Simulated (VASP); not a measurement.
# Li (I4/mmm) in VASP: further runs

Li is run at these levels: PBEsol; tasks: single point.

Everything below comes from runs of VASP 6.6.1. Logs are shortened: lines on timing, memory, paths and dates and some standing lists are left out, and cuts for length are marked.

## Step 1: The cell of the first run

The structure is tetragonal, space group I4/mmm (No. 139). Conventional cell: a = 3.161 Å, b = 3.161 Å, c = 4.404 Å, α = 90.00°, β = 90.00°, γ = 90.00°. Within 4.1 Å of Li (site symmetry 4/mmm) lie 12 Li at 3.14 to 3.16 Å.

## Step 2: Single point, PBEsol (strain +0.015 along x and y, +0.000 along z)

Contents of INCAR:

```
SYSTEM = Li
PREC = Accurate
ENCUT = 520
EDIFF = 1E-7
ISMEAR = 0
SIGMA = 0.15
LREAL = .False.
LASPH = .True.
NELM = 60
ALGO = Normal
ISIF = 2
LWAVE = .False.
LCHARG = .True.
GGA = PS
LELF = .True.
LVHAR = .True.
NBANDS = 8
```

Contents of KPOINTS:

```
regular mesh
0
Gamma
  18 18 18
  0 0 0
```

Contents of POSCAR:

```
Li
1.0
    0.0000000000      2.2350300000      2.2020000000
    2.2350300000      0.0000000000      2.2020000000
    2.2350300000      2.2350300000      0.0000000000
Li
1
Direct
    0.0000000000      0.0000000000      0.0000000000
```

Potentials or basis: VASP PAW PBE potentials, release 64 (Li_sv).

Run with:

```console
cat potpaw_PBE.64/Li_sv/POTCAR > POTCAR
mpirun -np 1 vasp_std > vasp.out
```

OUTCAR:

```text
SYSTEM = Li
   PREC = Accurate
   ENCUT = 520
   EDIFF = 1E-7
   ISMEAR = 0
   LREAL = .False.
   LASPH = .True.
   NELM = 60
   ISIF = 2
   GGA = PS

 ion  position               nearest neighbor table
   1  0.000  0.000  0.000-

  LATTYP: Found a body centered tetragonal cell.
 ALAT       =     3.1608097383
 C/A-ratio  =     1.3933138546

  Lattice vectors:

 A1 = (   0.0000000000,  -2.2350300000,  -2.2020000000)
 A2 = (   0.0000000000,   2.2350300000,  -2.2020000000)
 A3 = (   2.2350300000,   0.0000000000,   2.2020000000)

Analysis of symmetry for initial positions (statically):
=====================================================================
 Subroutine PRICEL returns:
 Original cell was already a primitive cell.

 Routine SETGRP: Setting up the symmetry group for a
 body centered tetragonal supercell.

 Subroutine GETGRP returns: Found 16 space group operations
 (whereof 16 operations were pure point group operations)
 out of a pool of 16 trial point group operations.

The static configuration has the point symmetry D_4h.

Analysis of symmetry for dynamics (positions and initial velocities):
=====================================================================
 Subroutine PRICEL returns:
 Original cell was already a primitive cell.

 Routine SETGRP: Setting up the symmetry group for a
 body centered tetragonal supercell.

 Subroutine GETGRP returns: Found 16 space group operations
 (whereof 16 operations were pure point group operations)
 out of a pool of 16 trial point group operations.

The dynamic configuration has the point symmetry D_4h.

 Subroutine INISYM returns: Found 16 space group operations
 (whereof 16 operations are pure point group operations),
 and found     1 'primitive' translations

----------------------------------------------------------------------------------------

                                     Primitive cell

  volume of cell :      21.9996

  direct lattice vectors                    reciprocal lattice vectors
     0.000000000  2.235030000  2.202000000    -0.223710644  0.223710644  0.227066303
     2.235030000  0.000000000  2.202000000     0.223710644 -0.223710644  0.227066303
     2.235030000  2.235030000  0.000000000     0.223710644  0.223710644 -0.227066303

  length of vectors
     3.137540932  3.137540932  3.160809738     0.389425231  0.389425231  0.389425231

  position of ions in fractional coordinates (direct lattice)
[... 73 lines left out ...]
   LSORBIT =      F    spin-orbit coupling
   LASPH  =      T    aspherical Exc in radial PAW
   ENCUT  =  520.0 eV  38.22 Ry    6.18 a.u.   5.83  5.83  5.88*2*pi/ulx,y,z
   NELM   =     60;   NELMIN=  2; NELMDL= -5     # of ELM steps
   EDIFF  = 0.1E-06   stopping-criterion for ELM
   LREAL  =      F    real-space projection
   EDIFFG = 0.1E-05   stopping-criterion for IOM
   NSW    =      0    number of steps for IOM
   IBRION =     -1    ionic relax: 0-MD 1-quasi-New 2-CG
   NFREE  =      0    steps in history (QN), initial steepest desc. (CG)
   ISIF   =      2    stress and relaxation
   ISYM   =      2    0-nonsym 1-usesym 2-fastsym
   POTIM  = 0.5000    time-step for ionic-motion
   TEBEG  =    0.0;   TEEND  =   0.0 temperature during run
   PSTRESS=    0.0 pullay stress
   NELECT =       3.0000    total number of electrons
   NUPDOWN=      -1.0000    fix difference up-down
   EMIN   =  10.00;   EMAX   =-10.00  energy-range for DOS
   EFERMI =   0.00;   METHOD = LEGACY
   ISMEAR =     0;   SIGMA  =   0.15  broadening in eV -4-tet -1-fermi 0-gaus
   EFERMI_NEDOS =   21; number of points for ismear=-14 and -15
   IALGO  =     38    algorithm
   IMIX   =      4    mixing-type and parameters
     AMIX     =   0.40;   BMIX     =  1.00
     AMIX_MAG =   1.60;   BMIX_MAG =  1.00
  volume/ion in A,a.u.               =      22.00       148.46
  Fermi-wavevector in a.u.,A,eV,Ry     =   0.842644  1.592365  9.660792  0.710048
  Thomas-Fermi vector in A             =   1.957383
   LORBIT       =      0    0 simple, 1 ext, 2 COOP (PROOUT), +10 PAW based schemes
   GGA     = PS    functional components
   LHFCALC =     F    Hartree Fock is set to
   AEXX    =    0.0000 exact exchange contribution
   IVDW    =     0    specifies the selected vdW correction
   LEPSILON=     F    determine dielectric tensor
   LRPA    =     F    only Hartree local field effects (RPA)
 non-spin polarized calculation
 Gauss-broadening in eV      SIGMA  =   0.15
  energy-cutoff  :      520.00
  volume of cell :       22.00
 maximum number of plane-waves:       608
   NGX = 11   NGY = 11   NGZ = 11

 number of electron       3.0000010 magnetization

 Free energy of the ion-electron system (eV)
  ---------------------------------------------------
  ext. energy  EPLUGINS =         0.00000000
  ---------------------------------------------------
  free energy    TOTEN  =        -1.96552892 eV

  energy without entropy =       -1.96063568  energy(sigma->0) =       -1.96308230

 E-fermi :   0.4164     XC(G=0):  -6.8209

 val. band max:        0.4152601414   @ k =   0.3889   0.0000   0.3889
 cond. band min:       0.4212428444   @ k =  -0.1667   0.3333   0.2222
 fundamental gap:      0.0059827030
 Fermi energy:         0.4164130211

 k-point     1 :       0.0000    0.0000    0.0000
  band No.  band energies     occupation
      1     -45.6470      2.00000
      2      -3.0396      2.00000
      3      13.9703      0.00000
      4      13.9883      0.00000
      5      13.9883      0.00000
      6      17.6808      0.00000
      7      17.6808      0.00000
      8      17.7304      0.00000
[... 243 lines left out ...]
 k-point    24 :      -0.2222    0.0556    0.0000
  band No.  band energies     occupation
      1     -45.6403      2.00000
      2      -1.9946      2.00000
      3       8.2454      0.00000
      4      12.0243      0.00000
      5      13.3482      0.00000
      6      17.0577      0.00000
      7      17.6463      0.00000
      8      18.2304      0.00000

 [... further k-points ...]
[... 5 lines left out ...]
  --------------------------------------------------------------------------------------
  -------------------------------------------------------------------------------------
  Total       -0.1549357     -0.1549357     -0.1442844      0.0000000      0.0000000     -0.0000000
  in kB      -11.2836063    -11.2836063    -10.5078981      0.0000000      0.0000000     -0.0000000
  external PRESSURE =     -11.0250369 kB  Pullay stress =       0.0000000 kB

 VOLUME and BASIS-vectors are now :
 -----------------------------------------------------------------------------
  energy-cutoff  :      520.00
  volume of cell :       22.00
      direct lattice vectors                 reciprocal lattice vectors
     0.000000000  2.235030000  2.202000000    -0.223710644  0.223710644  0.227066303
     2.235030000  0.000000000  2.202000000     0.223710644 -0.223710644  0.227066303
     2.235030000  2.235030000  0.000000000     0.223710644  0.223710644 -0.227066303

 POSITION                                       TOTAL-FORCE (eV/Angst)
 -----------------------------------------------------------------------------------
      0.00000      0.00000      0.00000         0.000000      0.000000      0.000000
 -----------------------------------------------------------------------------------
    total drift:                                0.000000      0.000000     -0.000000

  FREE ENERGIE OF THE ION-ELECTRON SYSTEM (eV)
  ---------------------------------------------------
  free  energy   TOTEN  =        -1.9655289197 eV

  energy  without entropy=       -1.9606356825  energy(sigma->0) =       -1.96308230
```

Run time: 29 s. Hardware: 1 thread of Intel Xeon 8481C, shared host; peak memory 0.18 GiB.

Results:

- Free energy: -1.9655 eV
- Band gap on the k mesh: zero (an odd number of electrons rules out a gap without spin polarisation)

Caveat: the cell differs from its parent crystal (strain +0.015 along x and y, +0.000 along z); the cutoff is under 1.25 times the usual one of these potentials, so pressure, stress and relaxed cells hold a basis-set (Pulay) error; the PAW data sets were made with another functional, which shifts forces and pressure a little.

## Step 3: Single point, PBEsol (strain +0.030 along x and y, +0.015 along z)

Contents of INCAR:

```
SYSTEM = Li
  PREC = Accurate
  ENCUT = 520
  EDIFF = 1E-6
  ISMEAR = 0
  SIGMA = 0.15
  LREAL = .False.
  LASPH = .True.
  NELM = 60
  ALGO = Normal
  ISIF = 2
  LWAVE = .False.
  LCHARG = .False.
  GGA = PS
  NBANDS = 8
```

KPOINTS is that of step 2.

Contents of POSCAR:

```
Li
1.0
    0.0000000000      2.2680600000      2.2350300000
    2.2680600000      0.0000000000      2.2350300000
    2.2680600000      2.2680600000      0.0000000000
Li
1
Direct
    0.0000000000      0.0000000000      0.0000000000
```

Potentials or basis: VASP PAW PBE potentials, release 64 (Li_sv).

Run with:

```console
cat potpaw_PBE.64/Li_sv/POTCAR > POTCAR
mpirun -np 1 vasp_std > vasp.out
```

OUTCAR:

```text
SYSTEM = Li
   PREC = Accurate
   ENCUT = 520
   EDIFF = 1E-6
   ISMEAR = 0
   LREAL = .False.
   LASPH = .True.
   NELM = 60
   ISIF = 2
   GGA = PS

 ion  position               nearest neighbor table
   1  0.000  0.000  0.000-

  LATTYP: Found a body centered tetragonal cell.
 ALAT       =     3.2075212123
 C/A-ratio  =     1.3936182192

  Lattice vectors:

 A1 = (   0.0000000000,  -2.2680600000,  -2.2350300000)
 A2 = (   0.0000000000,   2.2680600000,  -2.2350300000)
 A3 = (   2.2680600000,   0.0000000000,   2.2350300000)

Analysis of symmetry for initial positions (statically):
=====================================================================
 Subroutine PRICEL returns:
 Original cell was already a primitive cell.

 Routine SETGRP: Setting up the symmetry group for a
 body centered tetragonal supercell.

 Subroutine GETGRP returns: Found 16 space group operations
 (whereof 16 operations were pure point group operations)
 out of a pool of 16 trial point group operations.

The static configuration has the point symmetry D_4h.

Analysis of symmetry for dynamics (positions and initial velocities):
=====================================================================
 Subroutine PRICEL returns:
 Original cell was already a primitive cell.

 Routine SETGRP: Setting up the symmetry group for a
 body centered tetragonal supercell.

 Subroutine GETGRP returns: Found 16 space group operations
 (whereof 16 operations were pure point group operations)
 out of a pool of 16 trial point group operations.

The dynamic configuration has the point symmetry D_4h.

 Subroutine INISYM returns: Found 16 space group operations
 (whereof 16 operations are pure point group operations),
 and found     1 'primitive' translations

----------------------------------------------------------------------------------------

                                     Primitive cell

  volume of cell :      22.9944

  direct lattice vectors                    reciprocal lattice vectors
     0.000000000  2.268060000  2.235030000    -0.220452722  0.220452722  0.223710644
     2.268060000  0.000000000  2.235030000     0.220452722 -0.220452722  0.223710644
     2.268060000  2.268060000  0.000000000     0.220452722  0.220452722 -0.223710644

  length of vectors
     3.184251131  3.184251131  3.207521212     0.383725497  0.383725497  0.383725497

  position of ions in fractional coordinates (direct lattice)
     0.000000000  0.000000000  0.000000000

  ion indices of the primitive-cell ions
   primitive index   ion index
                 1           1

----------------------------------------------------------------------------------------

 KPOINTS: regular mesh

Automatic generation of k-mesh.
 Grid dimensions read from file:
 generate k-points for:   18   18   18

 Generating k-lattice:

  Cartesian coordinates                     Fractional coordinates (reciprocal lattice)
    -0.012247373  0.012247373  0.012428369     0.055555556 -0.000000000  0.000000000
     0.012247373 -0.012247373  0.012428369    -0.000000000  0.055555556  0.000000000
     0.012247373  0.012247373 -0.012428369     0.000000000  0.000000000  0.055555556

  Length of vectors
     0.021318083  0.021318083  0.021318083

  Shift w.r.t. Gamma in fractional coordinates (k-lattice)
     0.000000000  0.000000000  0.000000000

 Subroutine IBZKPT returns following result:
 ===========================================

 Found    480 irreducible k-points:

 Following reciprocal coordinates:
            Coordinates               Weight
  0.000000  0.000000  0.000000      1.000000
  0.055556  0.000000  0.000000      8.000000
  0.111111  0.000000  0.000000      8.000000
  0.166667  0.000000  0.000000      8.000000
  0.222222  0.000000  0.000000      8.000000
  0.277778  0.000000  0.000000      8.000000
[... 16 lines left out ...]
 -0.277778  0.055556  0.000000      8.000000
 -0.222222  0.055556  0.000000      8.000000
 [... further k-points ...]
   k-points           NKPTS =    480   k-points in BZ     NKDIM =    480   number of bands    NBANDS=      8
   number of dos      NEDOS =    301   number of ions     NIONS =      1
   total plane-waves  NPLWV =  13824
   dimension x,y,z NGX =    24 NGY =   24 NGZ =   24
   dimension x,y,z NGXF=    48 NGYF=   48 NGZF=   48
   ions per type =               1
   NGX,Y,Z   is equivalent  to a cutoff of  12.53, 12.53, 12.44 a.u.
   NGXF,Y,Z  is equivalent  to a cutoff of  25.06, 25.06, 24.88 a.u.
 SYSTEM =  Li
   PREC   = accura    normal or accurate (medium, high low for compatibility)
   ISTART =      0    job   : 0-new  1-cont  2-samecut
   ICHARG =      2    charge: 1-file 2-atom 10-const
   ISPIN  =      1    spin polarized calculation?
   LNONCOLLINEAR =      F non collinear calculations
   LSORBIT =      F    spin-orbit coupling
   LASPH  =      T    aspherical Exc in radial PAW
   ENCUT  =  520.0 eV  38.22 Ry    6.18 a.u.   5.92  5.92  5.96*2*pi/ulx,y,z
   NELM   =     60;   NELMIN=  2; NELMDL= -5     # of ELM steps
   EDIFF  = 0.1E-05   stopping-criterion for ELM
   LREAL  =      F    real-space projection
   EDIFFG = 0.1E-04   stopping-criterion for IOM
   NSW    =      0    number of steps for IOM
   IBRION =     -1    ionic relax: 0-MD 1-quasi-New 2-CG
   NFREE  =      0    steps in history (QN), initial steepest desc. (CG)
   ISIF   =      2    stress and relaxation
   ISYM   =      2    0-nonsym 1-usesym 2-fastsym
   POTIM  = 0.5000    time-step for ionic-motion
   TEBEG  =    0.0;   TEEND  =   0.0 temperature during run
   PSTRESS=    0.0 pullay stress
   NELECT =       3.0000    total number of electrons
   NUPDOWN=      -1.0000    fix difference up-down
   EMIN   =  10.00;   EMAX   =-10.00  energy-range for DOS
   EFERMI =   0.00;   METHOD = LEGACY
   ISMEAR =     0;   SIGMA  =   0.15  broadening in eV -4-tet -1-fermi 0-gaus
   EFERMI_NEDOS =   21; number of points for ismear=-14 and -15
   IALGO  =     38    algorithm
   IMIX   =      4    mixing-type and parameters
     AMIX     =   0.40;   BMIX     =  1.00
     AMIX_MAG =   1.60;   BMIX_MAG =  1.00
  volume/ion in A,a.u.               =      22.99       155.17
  Fermi-wavevector in a.u.,A,eV,Ry     =   0.830312  1.569061  9.380093  0.689417
  Thomas-Fermi vector in A             =   1.943007
   LORBIT       =      0    0 simple, 1 ext, 2 COOP (PROOUT), +10 PAW based schemes
   GGA     = PS    functional components
   LHFCALC =     F    Hartree Fock is set to
   AEXX    =    0.0000 exact exchange contribution
   IVDW    =     0    specifies the selected vdW correction
   LEPSILON=     F    determine dielectric tensor
   LRPA    =     F    only Hartree local field effects (RPA)
 non-spin polarized calculation
 Gauss-broadening in eV      SIGMA  =   0.15
  energy-cutoff  :      520.00
  volume of cell :       22.99
 maximum number of plane-waves:       636
   NGX = 11   NGY = 11   NGZ = 11

 number of electron       3.0000003 magnetization

 Free energy of the ion-electron system (eV)
  ---------------------------------------------------
  ext. energy  EPLUGINS =         0.00000000
  ---------------------------------------------------
  free energy    TOTEN  =        -1.95810232 eV

  energy without entropy =       -1.95306513  energy(sigma->0) =       -1.95558373

 E-fermi :   0.3052     XC(G=0):  -6.7173

 val. band max:        0.3035134687   @ k =  -0.1667   0.3333   0.2222
 cond. band min:       0.3140066947   @ k =   0.5000   0.1111   0.3333
 fundamental gap:      0.0104932259
 Fermi energy:         0.3051790568

 k-point     1 :       0.0000    0.0000    0.0000
  band No.  band energies     occupation
      1     -45.8379      2.00000
      2      -3.0921      2.00000
      3      13.4439      0.00000
      4      13.4610      0.00000
      5      13.4611      0.00000
      6      17.0871      0.00000
      7      17.0871      0.00000
      8      17.1352      0.00000

 k-point     2 :       0.0556    0.0000    0.0000
  band No.  band energies     occupation
      1     -45.8376      2.00000
      2      -3.0395      2.00000
      3      12.8888      0.00000
      4      13.3368      0.00000
      5      13.3398      0.00000
      6      16.5318      0.00000
      7      17.2974      0.00000
      8      17.3219      0.00000
[... 221 lines left out ...]
 k-point    23 :      -0.2778    0.0556    0.0000
  band No.  band energies     occupation
      1     -45.8304      2.00000
      2      -1.5650      2.00000
      3       6.4297      0.00000
      4      11.4173      0.00000
      5      12.5223      0.00000
      6      16.0022      0.00000
      7      16.4485      0.00000
      8      17.8219      0.00000

 k-point    24 :      -0.2222    0.0556    0.0000
  band No.  band energies     occupation
      1     -45.8323      2.00000
      2      -2.0649      2.00000
      3       7.8968      0.00000
      4      11.5616      0.00000
      5      12.8426      0.00000
      6      16.4762      0.00000
      7      17.0575      0.00000
      8      17.5981      0.00000

 [... further k-points ...]
[... 5 lines left out ...]
  --------------------------------------------------------------------------------------
  -------------------------------------------------------------------------------------
  Total       -0.2214201     -0.2214201     -0.2115868      0.0000000      0.0000000     -0.0000000
  in kB      -15.4278458    -15.4278458    -14.7426912      0.0000000      0.0000000     -0.0000000
  external PRESSURE =     -15.1994609 kB  Pullay stress =       0.0000000 kB

 VOLUME and BASIS-vectors are now :
 -----------------------------------------------------------------------------
  energy-cutoff  :      520.00
  volume of cell :       22.99
      direct lattice vectors                 reciprocal lattice vectors
     0.000000000  2.268060000  2.235030000    -0.220452722  0.220452722  0.223710644
     2.268060000  0.000000000  2.235030000     0.220452722 -0.220452722  0.223710644
     2.268060000  2.268060000  0.000000000     0.220452722  0.220452722 -0.223710644

 POSITION                                       TOTAL-FORCE (eV/Angst)
 -----------------------------------------------------------------------------------
      0.00000      0.00000      0.00000        -0.000000      0.000000      0.000000
 -----------------------------------------------------------------------------------
    total drift:                                0.000000      0.000000     -0.000000

  FREE ENERGIE OF THE ION-ELECTRON SYSTEM (eV)
  ---------------------------------------------------
  free  energy   TOTEN  =        -1.9581023220 eV

  energy  without entropy=       -1.9530651324  energy(sigma->0) =       -1.95558373
```

stdout:

```text
POSCAR found type information on POSCAR Li
 POSCAR found :  1 types and       1 ions
 scaLAPACK will be used
 -----------------------------------------------------------------------------
|                                                                             |
|                                                                             |
|     You enforced a specific xc type in the INCAR file but a different       |
|     I HOPE YOU KNOW WHAT YOU ARE DOING!                                     |
|                                                                             |
 -----------------------------------------------------------------------------

 LDA part: xc-table for (Slater+PW92), standard interpolation
 POSCAR, INCAR and KPOINTS ok, starting setup
 FFT: planning ... GRIDC
 FFT: planning ... GRID_SOFT
 FFT: planning ... GRID
 WAVECAR not read
 entering main loop
```

Run time: 30 s. Hardware: 1 thread of Intel Xeon 8481C, shared host; peak memory 0.18 GiB.

What came out:

```yaml
Free_energy: -1.9581 eV
Band_gap_on_the_k_mesh: zero (an odd number of electrons rules out a gap without spin polarisation)
```

Caveat: the cell differs from its parent crystal (strain +0.030 along x and y, +0.015 along z); the cutoff is under 1.25 times the usual one of these potentials, so pressure, stress and relaxed cells hold a basis-set (Pulay) error; the PAW data sets were made with another functional, which shifts forces and pressure a little.
